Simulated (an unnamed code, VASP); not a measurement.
# MgSe in VASP and in the unnamed code

```
Mg Se
1.0
     0.01846    2.97976    2.95775
     2.97976    0.01846    2.95775
     2.99822    2.99822    0.00000
Mg Se
1 1
Direct
  0.00120 0.00120 0.99880
  0.24880 0.24880 0.25120
```

Change from the starting cell: strained cell.

Alike in both runs: functional PBEsol; k mesh 6 × 6 × 6; occupations gaussian, width 0.02 eV; no spin polarisation.

The unnamed code relaxed the structure, and its values are those at the end. VASP's run is a single point on that final structure, the one shown.

```csv
,VASP,unnamed code
version,VASP 6.6.1,unnamed code
potentials or method,"VASP PAW PBE potentials, release 64 (Mg, Se), cutoff 600 eV","scalar-relativistic, plane waves, PAW"
valence electrons in the cell,8,26
```

```tsv
	VASP	unnamed code	unnamed code less VASP
gap on the k mesh at the Fermi level (eV)	2.47	2.47	-0.002
least direct gap on the mesh (eV)	2.47	2.47	-0.002
pressure (GPa)	-0.2	-0.2	0.00
```

VASP's potentials were made for PBE, not for PBEsol, and the unnamed code warns of the same on its side. The functional is the same, so the differences come from potentials, cutoffs and numerics. VASP's potentials hold 8 valence electrons a cell and the unnamed code's 26, so a difference there can come from the potentials and not from the codes. The unnamed code's warnings: stress scf threshold loose.

How long it took:

|  | VASP | unnamed code |
| --- | --- | --- |
| wall time | not given | 1.6 s |
| run on | 1 core | 4 threads |
| processor | Intel Xeon 6975P-C (Granite Rapids) | Intel Xeon 6975P-C (Granite Rapids) |
| launch command | `mpirun -np 1 vasp_std > vasp.out` | `dft run input.yaml --threads 4 --pin off --max-ram 10240MiB --backend cpu --events-out ev --progress --plain --runs-dir out` |

Each run was timed once on a shared host, so it is rough. The unnamed code's time covers its whole relaxation, of 2 steps. The unnamed code was a development build. These times show the scale of the cost.
